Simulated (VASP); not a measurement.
# Hf3AlN4 (I4/mmm) in VASP: notebook, part 2 of 2

VASP 6.6.1. The steps go on from the part before.

### Step 4. Relaxation of cell and atoms, PBE

Contents of INCAR:

```
  ALGO = Normal
  EDIFF = 1E-6
  EDIFFG = -0.04
  ENCUT = 600
  GGA = PE
  IBRION = 2
  ISIF = 3
  ISMEAR = 0
  LASPH = True
  LCHARG = False
  LREAL = False
  LWAVE = False
  NELM = 80
  NSW = 90
  PREC = Accurate
  SIGMA = 0.1
```

Contents of KPOINTS:

```
k-points
0
Gamma
  6 6 6
```

Contents of POSCAR:

```
Hf3AlN4
1.0
   -2.4362208100      2.4362208100      4.8724416100
    2.4362208100     -2.4362208100      4.8724416100
    2.4362208100      2.4362208100     -4.8724416100
Hf Al N
3 1 4
Direct
    0.7500000000      0.2500000000      0.5000000000
    0.2500000000      0.7500000000      0.5000000000
    0.5000000000      0.5000000000      0.0000000000
    0.0000000000      0.0000000000      0.0000000000
    0.5000000000      0.0000000000      0.5000000000
    0.0000000000      0.5000000000      0.5000000000
    0.2500000000      0.2500000000      0.0000000000
    0.7500000000      0.7500000000      0.0000000000
```

Command:

```
cat potpaw_PBE.64/Hf_pv/POTCAR potpaw_PBE.64/Al/POTCAR potpaw_PBE.64/N/POTCAR > POTCAR
mpirun -np 1 vasp_std > vasp.out
```

It took 8.9 min on 1 thread of Intel Xeon 6975P-C (Granite Rapids), shared host; peak memory 0.43 GiB.

The run converged. Its results:

```yaml
Free_energy: -78.7284 eV
Relaxed_volume: 11.07 Å³/atom
Relaxed_cell: a = 5.441 Å, b = 5.441 Å, c = 5.441 Å, α = 131.46°, β = 131.46°, γ = 71.08°
Space_group_after_relaxing_to_0.1_Å: I4/mmm (No. 139)
Energy_gained_by_relaxing: 502.9 meV/atom
Ionic_steps: 11
Pressure_after_relaxing: 0.2 GPa
Largest_force_after_relaxing: 0.033 eV/Å
Band_gap_on_the_k_mesh: zero (an odd number of electrons rules out a gap without spin polarisation)
```

Forces on the atoms (eV/Å):
```
Hf   0.000  0.000  0.000
Hf   0.000  0.000  0.000
Hf   0.000  0.000  0.000
Al   0.000  0.000  0.000
N    0.000  0.000  0.000
N    0.000  0.000  0.000
N    0.000  0.000  0.033
N    0.000  0.000 -0.033
```

Stress tensor (GPa, compression positive):
```
0.12 0.00 0.00
0.00 0.12 0.00
0.00 0.00 0.26
```

Step by step:
```
step  energy change (eV)  largest force (eV/Å)  pressure (GPa)  volume (Å³)
   1              0.0000                0.1341          -35.02       115.68
   2              1.2951                3.7761          101.01        70.42
   3             -3.5652                1.7951           -2.99        90.85
   4             -3.5756                1.8746           -0.86        90.01
   5             -3.5765                1.9203            0.39        89.54
   6             -3.8472                1.2923            1.55        88.46
   7             -3.9929                0.0566            4.97        87.00
   8             -3.9320                0.4798           -7.49        91.51
   9             -4.0212                0.1432            0.11        88.58
  10             -4.0212                0.1390            0.21        88.55
  11             -4.0233                0.0334            0.16        88.57
```

Final structure:
```
CELL_PARAMETERS angstrom
-2.23638 2.23638 4.42722
2.23638 -2.23638 4.42722
2.23638 2.23638 -4.42722
ATOMIC_POSITIONS crystal
Hf 0.75000 0.25000 0.50000
Hf 0.25000 0.75000 0.50000
Hf 0.50000 0.50000 0.00000
Al 0.00000 0.00000 0.00000
N 0.50000 0.00000 0.50000
N 0.00000 0.50000 0.50000
N 0.22684 0.22684 0.00000
N 0.77316 0.77316 0.00000
```

Levels at points of the mesh, in eV from the Fermi level:
| k point | band 23 | band 24 | band 25 | band 26 | band 27 | band 28 | band 29 | band 30 | band 31 |
| --- | --- | --- | --- | --- | --- | --- | --- | --- | --- |
| (0.00, 0.00, 0.00) | -3.11 | -2.90 | -2.88 | -2.88 | -0.21 | -0.21 | 0.53 | 1.05 | 1.70 |
| (0.50, 0.00, 0.00) | -4.37 | -4.34 | -3.87 | -1.12 | 1.00 | 1.65 | 1.66 | 1.67 | 2.25 |
| (0.50, 0.50, 0.00) | -4.89 | -4.59 | -3.94 | 1.61 | 2.14 | 2.28 | 2.46 | 2.55 | 2.56 |
| (0.50, 0.50, 0.50) | -3.63 | -3.63 | -3.31 | -2.73 | -2.73 | -2.38 | -0.45 | 1.21 | 3.16 |

Caveat: the volume moved by over 15 % at a fixed basis, so the end points are rough; spin-orbit coupling is left out, which moves the levels of the heavy elements; an odd number of electrons without spin polarisation forces a metal; a magnetic or distorted state may lie lower.

### Step 5. Single point, PBE

This run uses another cell than the first one, of 11.16 Å³/atom.

Contents of INCAR:

```
SYSTEM = Hf3AlN4
ALGO     = Normal         ! electronic algorithm
EDIFF    = 1E-7           ! SCF threshold, eV
ENCUT    = 520            ! plane-wave cutoff, eV
GGA      = PE             ! functional
ISIF     = 2              ! what is computed and relaxed
ISMEAR   = 0              ! smearing method
LASPH    = .True.         ! aspherical terms in the spheres
LCHARG   = .True.         ! write CHGCAR
LELF     = .True.         ! ELF
LREAL    = .False.        ! projectors in reciprocal space
LVHAR    = .True.       
LWAVE    = .False.        ! write WAVECAR
NBANDS   = 36             ! bands
NELM     = 80             ! most SCF steps
PREC     = Accurate       ! precision mode
SIGMA    = 0.1            ! smearing width, eV
```

Contents of KPOINTS:

```
k-points
0
Gamma
  12 12 12
  0 0 0
```

Contents of POSCAR:

```
Hf3AlN4
1.0
   -2.2420224844      2.2420224844      4.4414427011
    2.2420224844     -2.2420224844      4.4414427011
    2.2420224844      2.2420224844     -4.4414427011
Hf Al N
3 1 4
Direct
    0.7500000000      0.2500000000      0.5000000000
    0.2500000000      0.7500000000      0.5000000000
    0.5000000000      0.5000000000      0.0000000000
    0.0000000000      0.0000000000      0.0000000000
    0.5000000000      0.0000000000      0.5000000000
    0.0000000000      0.5000000000      0.5000000000
    0.2271156181      0.2271156181      0.0000000000
    0.7728843819      0.7728843819      0.0000000000
```

Command:

```
cat potpaw_PBE.64/Hf_pv/POTCAR potpaw_PBE.64/Al/POTCAR potpaw_PBE.64/N/POTCAR > POTCAR
mpirun -np 1 vasp_std > vasp.out
```

It took 6.3 min on 1 thread of Intel Xeon 6975P-C (Granite Rapids), shared host; peak memory 0.54 GiB.

It converged, with:

```
Free energy            : -78.7267 eV
Pressure               : -1.9 GPa
Largest force          : 0.083 eV/Å
Band gap on the k mesh : zero (an odd number of electrons rules out a gap without spin polarisation)
```

Forces in eV/Å, atoms in the order of the input:
```
Hf   0.000  0.000  0.000
Hf   0.000  0.000  0.000
Hf   0.000  0.000  0.000
Al   0.000  0.000  0.000
N    0.000  0.000  0.000
N    0.000  0.000  0.000
N    0.000  0.000  0.083
N    0.000  0.000 -0.083
```

Levels at points of the mesh, in eV from the Fermi level:
| k point | band 23 | band 24 | band 25 | band 26 | band 27 | band 28 | band 29 | band 30 |
| --- | --- | --- | --- | --- | --- | --- | --- | --- |
| (0.00, 0.00, 0.00) | -2.97 | -2.80 | -2.77 | -2.77 | -0.11 | -0.11 | 0.55 | 1.14 |
| (0.50, 0.00, 0.00) | -4.26 | -4.23 | -3.76 | -1.01 | 1.09 | 1.74 | 1.75 | 1.75 |
| (0.50, 0.50, 0.00) | -4.77 | -4.49 | -3.83 | 1.70 | 2.21 | 2.36 | 2.54 | 2.62 |
| (0.50, 0.50, 0.50) | -3.53 | -3.53 | -3.23 | -2.62 | -2.62 | -2.25 | -0.34 | 1.23 |

Caveat: spin-orbit coupling is left out, which moves the levels of the heavy elements; an odd number of electrons without spin polarisation forces a metal; a magnetic or distorted state may lie lower.

### Step 6. Overview

| task | cell | k mesh | cutoff (eV) | gap on the mesh (eV) | pressure (GPa) | largest force (eV/Å) |
| --- | --- | --- | --- | --- | --- | --- |
| single point | a = 5.967 Å, angles 131.8, 131.8, 70.5°, 8 atoms, atomic positions A | 6 × 6 × 6 | 520 | none | -34.9 | 0.13 |
| single point | a = 5.458 Å, angles 131.5, 131.5, 71.1°, 8 atoms, atomic positions B | 6 × 6 × 6 | 520 | none | -2.1 | 0.10 |
| relaxation of cell and atoms | relaxed from a = 5.967 Å, angles 131.8, 131.8, 70.5°, 8 atoms, atomic positions A | 6 × 6 × 6 | 600 | none | 0.2 | 0.03 |
| single point | a = 5.457 Å, angles 131.5, 131.5, 71.0°, 8 atoms, atomic positions C | 12 × 12 × 12 | 520 | none | -1.9 | 0.08 |

Alike in all rows: level PBE; potentials or basis VASP PAW PBE potentials, release 64 (Hf_pv, Al, N); no spin polarisation; smearing gaussian 0.1 eV.

Caveats: spin-orbit coupling is left out, which moves the levels of the heavy elements; an odd number of electrons without spin polarisation forces a metal; a magnetic or distorted state may lie lower; the cell stands under tension (at least some runs); the volume moved by over 15 % at a fixed basis, so the end points are rough (at least some runs).

Absolute energies hang on the potentials; compare differences alone.
